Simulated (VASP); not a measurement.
Write the native input for VASP 6.6.1 that does the following.

- Task: single point
- Functional: PBE
- Potentials or basis: VASP PAW PBE potentials, release 64 (Al, Pt)
- Cutoff: 520 eV
- k mesh: 4 × 4 × 2
- Occupations: gaussian, width 0.1 eV
- Spin: no spin polarisation
- Dipole correction: no
- Further INCAR settings: ALGO = Fast; EDIFF = 1e-06; NBANDS = 33

The structure of Al4Pt lies in POSCAR:

```
Al4Pt
1.0
    4.2184985174      0.0000000000      0.0000000000
    0.0000000000      5.0512365453      0.0000000000
    0.0000000000      0.0000000000      7.9646044375
Al Pt
8 2
Direct
    0.0000000000      0.1572642909      0.2365099684
    0.5000000000      0.3354379671      0.6168331868
    0.0000000000      0.6645620329      0.1168331868
    0.5000000000      0.8427357091      0.7365099684
    0.5000000000      0.9419802864      0.3885336171
    0.0000000000      0.0580197136      0.8885336171
    0.5000000000      0.3592705350      0.9701125754
    0.0000000000      0.6407294650      0.4701125754
    0.5000000000      0.4465857071      0.2881100989
    0.0000000000      0.5534142929      0.7881100989
```

These files were run (other wordings do the same):

INCAR

```
SYSTEM = Al4Pt
PREC = Accurate
ENCUT = 520
EDIFF = 1E-6
ISMEAR = 0
SIGMA = 0.1
LREAL = .FALSE.
LASPH = .TRUE.
NELM = 100
ALGO = Fast
ISIF = 2
LWAVE = .FALSE.
LCHARG = .TRUE.
GGA = PE
LELF = .TRUE.
LVHAR = .TRUE.
NBANDS = 33
```

KPOINTS

```
regular mesh
0
G
  4 4 2
  0 0 0
```

Potentials or basis: VASP PAW PBE potentials, release 64 (Al, Pt).

The run is started by

```console
$ cat potpaw_PBE.64/Al/POTCAR potpaw_PBE.64/Pt/POTCAR > POTCAR
$ mpirun -np 1 vasp_std > vasp.out
```

It gave:

```
Pressure               : -0.2 GPa
Largest force          : 0.035 eV/Å
Band gap on the k mesh : zero (bands 22 and 23 overlap by 1.00 eV)
```

Caveat: the k points lie up to 0.39 Å⁻¹ apart, too coarse for converged energies and pressures of a metal; spin-orbit coupling is left out, which moves the levels of the heavy elements.

Wall time 2.2 min on 1 thread of Intel(R) Xeon(R) Platinum 8375C CPU @ 2.90GHz (Ice Lake) (shared host), peak memory 0.31 GiB.
